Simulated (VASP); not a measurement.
# TiSn2Te4 (I4/mmm) in VASP: single point with PBE

Aim: the single point of TiSn2Te4 with PBE.

All numbers are computed with VASP 6.6.1; they aren't measurements. Logs are shortened: lines on timing, memory, paths and dates and some standing lists are left out, and cuts for length are marked.

### 1 The cell of the first run

The structure is tetragonal, space group I4/mmm (No. 139). The conventional cell has a = 7.333 Å, b = 7.333 Å, c = 9.341 Å, α = 90.00°, β = 90.00°, γ = 90.00°. Within 3.6 Å of Ti (site symmetry 4/mmm) lie 4 Te at 2.70 Å and 2 Sn at 2.81 Å. Within 3.9 Å of Sn (site symmetry 4mm) lie 1 Ti at 2.81 Å and 8 Te at 3.11 to 3.89 Å and 1 Sn at 3.72 Å. Te (site symmetry m2m) has 1 Ti at 2.70 Å and 2 Sn at 3.11 Å and 2 Te at 3.52 Å within 3.6 Å.

The cell was generated, and may not be a known phase.

### 2 Single point, PBE

The input, INCAR:

```
SYSTEM = TiSn2Te4
PREC = Accurate ; ENCUT = 500
EDIFF = 1E-6 ; ISMEAR = 0
SIGMA = 0.2 ; LREAL = .FALSE.
LASPH = .TRUE. ; NELM = 120
ALGO = Normal ; ISIF = 2
LWAVE = .FALSE. ; LCHARG = .TRUE.
GGA = PE ; LELF = .TRUE.
LVHAR = .TRUE. ; NBANDS = 41
GGA_COMPAT = .FALSE.
```

The input, KPOINTS:

```
regular mesh
0
G
  3 3 3
  0 0 0
```

The input, POSCAR:

```
TiSn2Te4
1.0
   -3.6666291221      3.6666291221      4.6704855050
    3.6666291221     -3.6666291221      4.6704855050
    3.6666291221      3.6666291221     -4.6704855050
Ti Sn Te
1 2 4
Direct
    0.5000000000      0.5000000000      0.0000000000
    0.8007602306      0.8007602306      0.0000000000
    0.1992397694      0.1992397694      0.0000000000
    0.7600678783      0.7600678783      0.5201357566
    0.2399321217      0.2399321217      0.4798642434
    0.7600678783      0.2399321217      0.0000000000
    0.2399321217      0.7600678783      0.0000000000
```

Potentials or basis: VASP PAW PBE potentials, release 64 (Ti_sv, Sn_d, Te).

On the command line:

```sh
$ cat potpaw_PBE.64/Ti_sv/POTCAR potpaw_PBE.64/Sn_d/POTCAR potpaw_PBE.64/Te/POTCAR > POTCAR
$ mpirun -np 1 vasp_std > vasp.out
```

OUTCAR:

```text
SYSTEM = TiSn2Te4
   PREC = Accurate
   ENCUT = 500
   EDIFF = 1E-6
   ISMEAR = 0
   LREAL = .FALSE.
   LASPH = .TRUE.
   NELM = 120
   ISIF = 2
   GGA = PE

 ion  position               nearest neighbor table
   1  0.500  0.500  0.000-   4 2.70   6 2.70   7 2.70   5 2.70   3 2.81   2 2.81
   2  0.801  0.801  0.000-   1 2.81   4 3.11   5 3.11   6 3.11   7 3.11   3 3.72
   3  0.199  0.199  0.000-   1 2.81   4 3.11   5 3.11   6 3.11   7 3.11   2 3.72
   4  0.760  0.760  0.520-   1 2.70   3 3.11   2 3.11   7 3.52   6 3.52
   5  0.240  0.240  0.480-   1 2.70   2 3.11   3 3.11   6 3.52   7 3.52
   6  0.760  0.240  0.000-   1 2.70   2 3.11   3 3.11   4 3.52   5 3.52
   7  0.240  0.760  0.000-   1 2.70   2 3.11   3 3.11   4 3.52   5 3.52

  LATTYP: Found a body centered tetragonal cell.
 ALAT       =     7.3332582442
 C/A-ratio  =     1.2737818169

  Lattice vectors:

 A1 = (  -3.6666291221,   3.6666291221,   4.6704855050)
 A2 = (   3.6666291221,  -3.6666291221,   4.6704855050)
 A3 = (   3.6666291221,   3.6666291221,  -4.6704855050)

Analysis of symmetry for initial positions (statically):
=====================================================================
 Subroutine PRICEL returns:
 Original cell was already a primitive cell.

 Routine SETGRP: Setting up the symmetry group for a
 body centered tetragonal supercell.

 Subroutine GETGRP returns: Found 16 space group operations
 (whereof 16 operations were pure point group operations)
 out of a pool of 16 trial point group operations.

The static configuration has the point symmetry D_4h.

Analysis of symmetry for dynamics (positions and initial velocities):
=====================================================================
 Subroutine PRICEL returns:
 Original cell was already a primitive cell.

 Routine SETGRP: Setting up the symmetry group for a
 body centered tetragonal supercell.

 Subroutine GETGRP returns: Found 16 space group operations
 (whereof 16 operations were pure point group operations)
 out of a pool of 16 trial point group operations.

The dynamic configuration has the point symmetry D_4h.

 Subroutine INISYM returns: Found 16 space group operations
 (whereof 16 operations are pure point group operations),
 and found     1 'primitive' translations

----------------------------------------------------------------------------------------

                                     Primitive cell
[... 85 lines left out ...]
   NSW    =      0    number of steps for IOM
   IBRION =     -1    ionic relax: 0-MD 1-quasi-New 2-CG
   NFREE  =      0    steps in history (QN), initial steepest desc. (CG)
   ISIF   =      2    stress and relaxation
   ISYM   =      2    0-nonsym 1-usesym 2-fastsym
   POTIM  = 0.5000    time-step for ionic-motion
   TEBEG  =    0.0;   TEEND  =   0.0 temperature during run
   PSTRESS=    0.0 pullay stress
   NELECT =      64.0000    total number of electrons
   NUPDOWN=      -1.0000    fix difference up-down
   EMIN   =  10.00;   EMAX   =-10.00  energy-range for DOS
   EFERMI =   0.00;   METHOD = LEGACY
   ISMEAR =     0;   SIGMA  =   0.20  broadening in eV -4-tet -1-fermi 0-gaus
   EFERMI_NEDOS =   21; number of points for ismear=-14 and -15
   IALGO  =     38    algorithm
   IMIX   =      4    mixing-type and parameters
     AMIX     =   0.40;   BMIX     =  1.00
     AMIX_MAG =   1.60;   BMIX_MAG =  1.00
  volume/ion in A,a.u.               =      35.88       242.13
  Fermi-wavevector in a.u.,A,eV,Ry     =   1.037886  1.961319 14.656285  1.077207
  Thomas-Fermi vector in A             =   2.172344
   LORBIT       =      0    0 simple, 1 ext, 2 COOP (PROOUT), +10 PAW based schemes
   GGA     = PE    functional components
   LHFCALC =     F    Hartree Fock is set to
   AEXX    =    0.0000 exact exchange contribution
   IVDW    =     0    specifies the selected vdW correction
   LEPSILON=     F    determine dielectric tensor
   LRPA    =     F    only Hartree local field effects (RPA)
 non-spin polarized calculation
 Gauss-broadening in eV      SIGMA  =   0.20
  energy-cutoff  :      500.00
  volume of cell :      251.16
 maximum number of plane-waves:      6384
 NGX is ok and might be reduce to    54

 number of electron      63.9999987 magnetization

 Free energy of the ion-electron system (eV)
  ---------------------------------------------------
  ext. energy  EPLUGINS =         0.00000000
  ---------------------------------------------------
  free energy    TOTEN  =       -28.22493611 eV

  energy without entropy =      -28.06793423  energy(sigma->0) =      -28.14643517

 E-fermi :   4.7607     XC(G=0):  -8.4940

 val. band max:        4.7584341169   @ k =   0.3333   0.0000  -0.0000
 cond. band min:       4.8145568835   @ k =  -0.3333  -0.3333   0.3333
 fundamental gap:      0.0561227666
 Fermi energy:         4.7606656318

 k-point     1 :       0.0000    0.0000    0.0000
  band No.  band energies     occupation
      1     -52.4348      2.00000
      2     -28.7808      2.00000
      3     -28.7808      2.00000
      4     -28.6397      2.00000
      5     -17.1601      2.00000
      6     -17.1576      2.00000
[... 253 lines left out ...]
     40       7.4406      0.00000
     41       7.4406      0.00000

------------------------ aborting loop because EDIFF is reached ----------------------------------------

  FORCE on cell =-STRESS in cart. coord.  units (eV):
  Direction    XX          YY          ZZ          XY          YZ          ZX
  --------------------------------------------------------------------------------------
  -------------------------------------------------------------------------------------
  Total       -0.3360181     -0.3360181      0.5915159      0.0000000      0.0000000      0.0000000
  in kB       -2.1434691     -2.1434691      3.7732974      0.0000000      0.0000000      0.0000000
  external PRESSURE =      -0.1712136 kB  Pullay stress =       0.0000000 kB

 VOLUME and BASIS-vectors are now :
 -----------------------------------------------------------------------------
  energy-cutoff  :      500.00
  volume of cell :      251.16
      direct lattice vectors                 reciprocal lattice vectors
    -3.666629122  3.666629122  4.670485505     0.000000000  0.136365033  0.107055251
     3.666629122 -3.666629122  4.670485505     0.136365033  0.000000000  0.107055251
     3.666629122  3.666629122 -4.670485505     0.136365033  0.136365033  0.000000000

 POSITION                                       TOTAL-FORCE (eV/Angst)
 -----------------------------------------------------------------------------------
      0.00000      0.00000      4.67049        -0.000000      0.000000      0.000000
      0.00000      0.00000      7.47988         0.000000      0.000000      0.014410
      0.00000      0.00000      1.86109         0.000000      0.000000     -0.014410
      1.90714      1.90714      4.67049        -0.008909     -0.008909      0.000000
      1.75948      1.75948      0.00000         0.008909      0.008909      0.000000
     -1.90714      1.90714      4.67049         0.008909     -0.008909      0.000000
      1.90714     -1.90714      4.67049        -0.008909      0.008909      0.000000
 -----------------------------------------------------------------------------------
    total drift:                                0.000000      0.000000     -0.000000

  FREE ENERGIE OF THE ION-ELECTRON SYSTEM (eV)
  ---------------------------------------------------
  free  energy   TOTEN  =       -28.2249361140 eV

  energy  without entropy=      -28.0679342306  energy(sigma->0) =      -28.14643517
```

OSZICAR:

```text
N       E                     dE             d eps       ncg     rms          rms(c)
DAV:   1     0.621946063973E+03    0.62195E+03   -0.27574E+04   492   0.158E+03
DAV:   2     0.682363484873E+02   -0.55371E+03   -0.53492E+03   500   0.439E+02
DAV:   3    -0.223398616724E+02   -0.90576E+02   -0.85921E+02   709   0.163E+02
DAV:   4    -0.294259202030E+02   -0.70861E+01   -0.69645E+01   744   0.425E+01
DAV:   5    -0.298664203130E+02   -0.44050E+00   -0.43974E+00   696   0.795E+00    0.123E+01
DAV:   6    -0.333754003655E+02   -0.35090E+01   -0.20630E+01   652   0.232E+01    0.235E+01
DAV:   7    -0.283371253684E+02    0.50383E+01   -0.24693E+01   647   0.288E+01    0.664E+00
DAV:   8    -0.282926682975E+02    0.44457E-01   -0.19247E+00   548   0.518E+00    0.357E+00
DAV:   9    -0.282294077424E+02    0.63261E-01   -0.43590E-01   654   0.338E+00    0.153E+00
DAV:  10    -0.282234020457E+02    0.60057E-02   -0.44512E-02   647   0.132E+00    0.828E-01
DAV:  11    -0.282243230345E+02   -0.92099E-03   -0.39871E-03   687   0.294E-01    0.519E-01
DAV:  12    -0.282249451640E+02   -0.62213E-03   -0.16000E-03   623   0.233E-01    0.167E-01
DAV:  13    -0.282248634138E+02    0.81750E-04   -0.26078E-04   615   0.106E-01    0.899E-02
DAV:  14    -0.282249144828E+02   -0.51069E-04   -0.13955E-04   671   0.500E-02    0.179E-02
DAV:  15    -0.282249339754E+02   -0.19493E-04   -0.28873E-05   535   0.203E-02    0.963E-03
DAV:  16    -0.282249357342E+02   -0.17588E-05   -0.29865E-06   528   0.737E-03    0.516E-03
DAV:  17    -0.282249361140E+02   -0.37982E-06   -0.34658E-07   350   0.351E-03
   1 F= -.28224936E+02 E0= -.28146435E+02  d E =-.157002E+00
```

Wall time 2.4 min (1 thread of Intel Xeon 8481C, shared host); peak memory 0.42 GiB.

What came out:

| Property | Result |
| --- | --- |
| Free energy | -28.2249 eV |
| Pressure | 0.0 GPa |
| Largest force | 0.014 eV/Å |
| Band gap on the k mesh | zero (bands 32 and 33 overlap by 0.54 eV) |

Forces on the atoms (eV/Å):
```
Ti   0.000  0.000  0.000
Sn   0.000  0.000  0.014
Sn   0.000  0.000 -0.014
Te  -0.009 -0.009  0.000
Te   0.009  0.009  0.000
Te   0.009 -0.009  0.000
Te  -0.009  0.009  0.000
```

Caveat: the k points lie up to 0.36 Å⁻¹ apart, too coarse for converged energies and pressures of a metal; spin-orbit coupling is left out, which moves the levels of the heavy elements.

The gap in the log of VASP goes by the Fermi energy; the results here count the filled bands.